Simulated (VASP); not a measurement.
Set up this calculation in VASP 6.6.1, as the native input.

| Item | Value |
| --- | --- |
| Task | single point |
| Functional | PBE |
| Potentials or basis | VASP PAW PBE potentials, release 64 (Mg, Cd, F) |
| Cutoff | 520 eV |
| k mesh | 6 × 6 × 6 |
| Occupations | gaussian, width 0.1 eV |
| Spin | no spin polarisation |
| Dipole correction | no |
| Further INCAR settings | ALGO = Normal; EDIFF = 1e-06; NBANDS = 30 |

The structure of MgCdF4 lies in POSCAR:

```
MgCdF4
1.0
    5.1573314206      0.0000000000      0.0000000000
   -2.5786657103      4.4663800260      0.0000000000
    0.0000000000      0.0000000000      3.6167601911
Mg Cd F
1 1 4
Direct
    0.0000000000      0.0000000000      0.0000000000
    0.3333333333      0.6666666667      0.0000000000
    0.6666666667      0.3333333333      0.0000000000
    0.0183265352      0.5091632676      0.5000000000
    0.4908367324      0.5091632676      0.5000000000
    0.4908367324      0.9816734648      0.5000000000
```

The cell was generated, and may not be a known phase.

One way to write it, as run:

INCAR

```
  PREC = Accurate
  ENCUT = 520
  EDIFF = 1E-6
  ISMEAR = 0
  SIGMA = 0.1
  LREAL = False
  LASPH = True
  NELM = 80
  ALGO = Normal
  ISIF = 2
  LWAVE = False
  LCHARG = False
  GGA = PE
  NBANDS = 30
```

KPOINTS

```
Automatic mesh
0
Gamma
  6 6 6
```

Potentials or basis: VASP PAW PBE potentials, release 64 (Mg, Cd, F).

Run with:

```console
$ cat potpaw_PBE.64/Mg/POTCAR potpaw_PBE.64/Cd/POTCAR potpaw_PBE.64/F/POTCAR > POTCAR
$ mpirun -np 1 vasp_std > vasp.out
```

It gave:

The pressure is 0.4 GPa. The largest force is 0.069 eV/Å and the band gap on the k mesh is zero (bands 21 and 22 overlap by 0.61 eV).

It took 2 min on 1 thread of AMD EPYC (Zen 3), on a shared host, peak memory 0.21 GiB.
